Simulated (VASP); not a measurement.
# Mg13Cu3 (P1) in VASP: single point with PBE

Aim: the single point of Mg13Cu3 with PBE.

All numbers are computed with VASP 6.6.1; they aren't measurements. Logs are shortened: lines on timing, memory, paths and dates and some standing lists are left out, and cuts for length are marked.

## Step 1: The cell of the first run

The typed cell holds 16 atoms: a = 6.227 Å, b = 7.115 Å, c = 7.120 Å, α = 94.25°, β = 89.98°, γ = 90.02°.

## Step 2: Single point, PBE

INCAR reads:

```
SYSTEM = Mg13Cu3
PREC     = Accurate       ! precision mode
ENCUT    = 520            ! plane-wave cutoff, eV
EDIFF    = 1E-6           ! SCF threshold, eV
ISMEAR   = 0              ! smearing method
SIGMA    = 0.1            ! smearing width, eV
LREAL    = Auto         
LASPH    = .True.         ! aspherical terms in the spheres
NELM     = 80             ! most SCF steps
ALGO     = Fast           ! electronic algorithm
ISIF     = 2              ! what is computed and relaxed
LWAVE    = .False.        ! write WAVECAR
LCHARG   = .False.        ! write CHGCAR
GGA      = PE             ! functional
NBANDS   = 44             ! bands
```

KPOINTS reads:

```
regular mesh
0
Gamma
  5 5 5
  0 0 0
```

POSCAR reads:

```
Mg13Cu3
1.0
    6.2271440000     -0.0009340000      0.0012900000
   -0.0009340000      7.1104330000     -0.2640420000
    0.0012900000     -0.2640420000      7.1149070000
Mg Cu
13 3
Direct
    0.5001289687      0.0523989090      0.9631505541
    0.0000048570      0.4500892149      0.0503614649
    0.0000121177      0.9480162248      0.5524733889
    0.2426858790      0.2197080931      0.2807791723
    0.5000147368      0.9684698714      0.5320360083
    0.7573139642      0.2197241365      0.2806964386
    0.2427442943      0.7789596324      0.2079426239
    0.2427669847      0.2925325258      0.7215493121
    0.5001618070      0.5373036832      0.4480475632
    0.7575478290      0.7788468002      0.2080302303
    0.7575002345      0.2924986901      0.7216154704
    0.2493517152      0.7080701144      0.7923405110
    0.7507310006      0.7081516651      0.7923584663
    0.0001806265      0.0334819150      0.9633396801
    0.4999122162      0.4633138349      0.0371823308
    0.0001336869      0.5371616643      0.4671508872
```

Potentials or basis: VASP PAW PBE potentials, release 64 (Mg, Cu).

On the command line:

```
cat potpaw_PBE.64/Mg/POTCAR potpaw_PBE.64/Cu/POTCAR > POTCAR
mpirun -np 1 vasp_std > vasp.out
```

OUTCAR:

```text
SYSTEM = Mg13Cu3
   PREC = Accurate
   ENCUT = 520
   EDIFF = 1E-6
   ISMEAR = 0
   LREAL = Auto
   LASPH = .True.
   NELM = 80
   ISIF = 2
   GGA = PE

 ion  position               nearest neighbor table
   1  0.500  0.052  0.963-  15 2.93   6 2.95   4 2.95  11 2.98   8 2.98  13 3.08  12 3.08   5 3.08
                            14 3.12  14 3.12   7 3.14  10 3.15
   2  0.000  0.450  0.050-   6 2.84   4 2.84  10 2.94  11 2.94   7 2.94   8 2.94  14 2.98  16 2.99
                            12 3.11  13 3.11  15 3.12  15 3.12
   3  0.000  0.948  0.552-  16 2.94  14 2.94  13 2.94  12 2.95  11 3.05   8 3.05  10 3.05   7 3.05
                             5 3.12   5 3.12   4 3.21   6 3.21
   4  0.243  0.220  0.281-   2 2.84   9 2.95  16 2.95   1 2.95  14 2.95  15 3.00   6 3.02   5 3.07
                             7 3.14   8 3.14   6 3.20   3 3.21
   5  0.500  0.968  0.532-   8 3.04  11 3.04   7 3.04  10 3.04   6 3.07   4 3.07   9 3.08   1 3.08
                             3 3.12   3 3.12  12 3.13  13 3.13
   6  0.757  0.220  0.281-   2 2.84   9 2.95   1 2.95  14 2.95  16 2.95  15 3.00   4 3.02   5 3.07
                            10 3.14  11 3.14   4 3.20   3 3.21
   7  0.243  0.779  0.208-   2 2.94  15 2.95  12 2.96   9 2.98  14 3.01  16 3.02  10 3.02   5 3.04
                             3 3.05   4 3.14   1 3.14  10 3.21
   8  0.243  0.293  0.722-   2 2.94  15 2.95  12 2.96   1 2.98  16 3.01  14 3.02  11 3.02   5 3.04
                             3 3.05   4 3.14   9 3.15  11 3.21
   9  0.500  0.537  0.448-  15 2.93   6 2.95   4 2.95  10 2.98   7 2.98  12 3.08  13 3.08   5 3.08
                            16 3.12  16 3.12   8 3.15  11 3.15
  10  0.758  0.779  0.208-   2 2.94  15 2.95  13 2.97   9 2.98  14 3.01  16 3.02   7 3.02   5 3.04
                             3 3.05   6 3.14   1 3.15   7 3.21
  11  0.758  0.292  0.722-   2 2.94  15 2.95  13 2.96   1 2.98  16 3.01  14 3.02   8 3.02   5 3.04
                             3 3.05   6 3.14   9 3.15   8 3.21
  12  0.249  0.708  0.792-   3 2.95   8 2.96   7 2.96  16 2.97  14 2.97  15 2.99   1 3.08   9 3.08
                            13 3.10   2 3.11  13 3.12   5 3.13
  13  0.751  0.708  0.792-   3 2.94  11 2.96  10 2.97  16 2.97  14 2.97  15 2.99   1 3.08   9 3.08
                            12 3.10   2 3.11  12 3.12   5 3.13
  14  0.000  0.033  0.963-   3 2.94   4 2.95   6 2.95  12 2.97  13 2.97   2 2.98  10 3.01   7 3.01
                             8 3.02  11 3.02   1 3.12   1 3.12
  15  0.500  0.463  0.037-   1 2.93   9 2.93   7 2.95   8 2.95  10 2.95  11 2.95  13 2.99  12 2.99
                             4 3.00   6 3.00   2 3.12   2 3.12
  16  0.000  0.537  0.467-   3 2.94   4 2.95   6 2.95  12 2.97  13 2.97   2 2.99  11 3.01   8 3.01
                             7 3.02  10 3.02   9 3.12   9 3.12

  LATTYP: Found a triclinic cell.
 ALAT       =     9.4540840703
 B/A-ratio  =     0.6586723957
 C/A-ratio  =     1.0244697479
 COS(alpha) =     0.0000772634
 COS(beta)  =     0.5119382323
 COS(gamma) =     0.6584550101

  Lattice vectors:

 A1 = (  -6.2262100000,  -7.1094990000,   0.2627520000)
 A2 = (  -6.2271440000,   0.0009340000,  -0.0012900000)
 A3 = (  -0.0003560000,  -6.8463910000,  -6.8508650000)
[... 172 lines left out ...]
   IALGO  =     68    algorithm
   IMIX   =      4    mixing-type and parameters
     AMIX     =   0.40;   BMIX     =  1.00
     AMIX_MAG =   1.60;   BMIX_MAG =  1.00
  volume/ion in A,a.u.               =      19.66       132.69
  Fermi-wavevector in a.u.,A,eV,Ry     =   0.937074  1.770813 11.947373  0.878107
  Thomas-Fermi vector in A             =   2.064148
   LORBIT       =      0    0 simple, 1 ext, 2 COOP (PROOUT), +10 PAW based schemes
   GGA     = PE    functional components
   LHFCALC =     F    Hartree Fock is set to
   AEXX    =    0.0000 exact exchange contribution
   IVDW    =     0    specifies the selected vdW correction
   LEPSILON=     F    determine dielectric tensor
   LRPA    =     F    only Hartree local field effects (RPA)
 non-spin polarized calculation
 RMM-DIIS sequential band-by-band and
 Gauss-broadening in eV      SIGMA  =   0.10
  energy-cutoff  :      520.00
  volume of cell :      314.60
 maximum number of plane-waves:      8507
 NGX is ok and might be reduce to    48

 number of electron      59.0000015 magnetization

 Free energy of the ion-electron system (eV)
  ---------------------------------------------------
  ext. energy  EPLUGINS =         0.00000000
  ---------------------------------------------------
  free energy    TOTEN  =       -30.69522077 eV

  energy without entropy =      -30.67414004  energy(sigma->0) =      -30.68468041

 E-fermi :   3.4241     XC(G=0):  -9.1787

 val. band max:        3.3929943851   @ k =  -0.2000  -0.2000   0.2000
 cond. band min:       3.4308447686   @ k =   0.0000   0.0000   0.4000
 fundamental gap:      0.0378503836
 Fermi energy:         3.4241129931

 k-point     1 :       0.0000    0.0000    0.0000
  band No.  band energies     occupation
      1      -3.9893      2.00000
      2      -1.2065      2.00000
      3      -1.1744      2.00000
      4      -0.9715      2.00000
      5      -0.9439      2.00000
      6      -0.5546      2.00000
[... 1045 lines left out ...]
     40       6.0822      0.00000
     41       6.4266      0.00000

 [... further k-points ...]

 [bands above 41 left out]

------------------------ aborting loop because EDIFF is reached ----------------------------------------

  FORCE on cell =-STRESS in cart. coord.  units (eV):
  Direction    XX          YY          ZZ          XY          YZ          ZX
  --------------------------------------------------------------------------------------
  -------------------------------------------------------------------------------------
  Total       -1.7666191      1.5450415      1.4590870      0.0136897     -0.6026488     -0.0225654
  in kB       -8.9970112      7.8685643      7.4308164      0.0697188     -3.0691607     -0.1149206
  external PRESSURE =       2.1007898 kB  Pullay stress =       0.0000000 kB

 VOLUME and BASIS-vectors are now :
 -----------------------------------------------------------------------------
  energy-cutoff  :      520.00
  volume of cell :      314.60
      direct lattice vectors                 reciprocal lattice vectors
     6.227144000 -0.000934000  0.001290000     0.160587270  0.000020041 -0.000028372
    -0.000934000  7.110433000 -0.264042000     0.000020041  0.140832495  0.005226445
     0.001290000 -0.264042000  7.114907000    -0.000028372  0.005226445  0.140743939

 POSITION                                       TOTAL-FORCE (eV/Angst)
 -----------------------------------------------------------------------------------
      3.11557      0.11780      6.83954        -0.001159     -0.010449     -0.003407
     -0.00033      3.18703      0.23947         0.002712     -0.000287     -0.002762
     -0.00010      6.59493      3.68048         0.001243      0.028135     -0.029468
      1.51140      1.48786      1.94002        -0.056138     -0.066224      0.066551
      3.11345      6.74529      3.53032         0.000471      0.002424     -0.003288
      4.71606      1.48751      1.94009         0.056094     -0.069350      0.069772
[... 8 lines left out ...]
      3.11264      3.28408      0.14286         0.001855      0.007560     -0.007696
      0.00093      3.69610      3.18190        -0.000943      0.011863     -0.019292
 -----------------------------------------------------------------------------------
    total drift:                                0.001025     -0.004080      0.004238

  FREE ENERGIE OF THE ION-ELECTRON SYSTEM (eV)
  ---------------------------------------------------
  free  energy   TOTEN  =       -30.6952207717 eV

  energy  without entropy=      -30.6741400443  energy(sigma->0) =      -30.68468041
```

OSZICAR:

```text
N       E                     dE             d eps       ncg     rms          rms(c)
DAV:   1     0.302588744829E+03    0.30259E+03   -0.19191E+04  5544   0.118E+03
DAV:   2    -0.153171394849E+02   -0.31791E+03   -0.29734E+03  5544   0.254E+02
DAV:   3    -0.337482747774E+02   -0.18431E+02   -0.17095E+02  7424   0.872E+01
DAV:   4    -0.343910236439E+02   -0.64275E+00   -0.63541E+00  8256   0.130E+01
DAV:   5    -0.343990384970E+02   -0.80149E-02   -0.80046E-02  7516   0.142E+00    0.197E+01
RMM:   6    -0.400123503970E+02   -0.56133E+01   -0.11469E+02  6609   0.944E+01    0.183E+01
RMM:   7    -0.312787792848E+02    0.87336E+01   -0.36369E+01  5584   0.641E+01    0.420E+00
RMM:   8    -0.307164444489E+02    0.56233E+00   -0.29499E+00  5716   0.167E+01    0.111E+00
RMM:   9    -0.307007863599E+02    0.15658E-01   -0.59653E-01  6115   0.334E+00    0.922E-01
RMM:  10    -0.307001719297E+02    0.61443E-03   -0.15677E-01  6346   0.357E+00    0.426E-01
RMM:  11    -0.307008166915E+02   -0.64476E-03   -0.37337E-02  6650   0.125E+00    0.566E-01
RMM:  12    -0.306948001746E+02    0.60165E-02   -0.20774E-02  6350   0.143E+00    0.578E-02
RMM:  13    -0.306951821372E+02   -0.38196E-03   -0.58007E-03  6670   0.281E-01    0.647E-02
RMM:  14    -0.306951971727E+02   -0.15035E-04   -0.12565E-03  6663   0.327E-01    0.343E-02
RMM:  15    -0.306952559482E+02   -0.58775E-04   -0.57617E-04  7806   0.827E-02    0.488E-02
RMM:  16    -0.306952151473E+02    0.40801E-04   -0.13482E-04  6588   0.978E-02    0.500E-03
RMM:  17    -0.306952198320E+02   -0.46847E-05   -0.55085E-05  6564   0.241E-02    0.482E-03
RMM:  18    -0.306952207717E+02   -0.93970E-06   -0.61498E-06  5707   0.174E-02
   1 F= -.30695221E+02 E0= -.30684680E+02  d E =-.210807E-01
```

Run time: 19 min. Hardware: 1 thread of Intel Xeon Platinum 8488C (Sapphire Rapids), shared host; peak memory 0.69 GiB.

What came out:

```
Free energy            : -30.6952 eV
Pressure               : 0.2 GPa
Largest force          : 0.113 eV/Å
Band gap on the k mesh : zero (an odd number of electrons rules out a gap without spin polarisation)
```

Forces in eV/Å, atoms in the order of the input:
```
Mg  -0.001 -0.010 -0.003
Mg   0.003  0.000 -0.003
Mg   0.001  0.028 -0.029
Mg  -0.056 -0.066  0.067
Mg   0.000  0.002 -0.003
Mg   0.056 -0.069  0.070
Mg   0.068  0.039 -0.028
Mg   0.066  0.027 -0.041
Mg  -0.002  0.004  0.013
Mg  -0.068  0.045 -0.031
Mg  -0.066  0.029 -0.044
Mg  -0.041 -0.031  0.035
Mg   0.040 -0.035  0.037
Cu  -0.001  0.018 -0.013
Cu   0.002  0.008 -0.008
Cu  -0.001  0.012 -0.019
```

Stress tensor (GPa, compression positive):
```
-0.90  0.01 -0.01
 0.01  0.79 -0.31
-0.01 -0.31  0.74
```

Levels at points of the mesh, in eV from the Fermi level:
| k point | band 27 | band 28 | band 29 | band 30 | band 31 | band 32 | band 33 | band 34 |
| --- | --- | --- | --- | --- | --- | --- | --- | --- |
| (0.00, 0.00, 0.00) | -1.06 | -1.02 | -0.86 | -0.29 | -0.24 | -0.09 | 0.45 | 0.46 |

The gap in the log of VASP goes by the Fermi energy; the results here count the filled bands.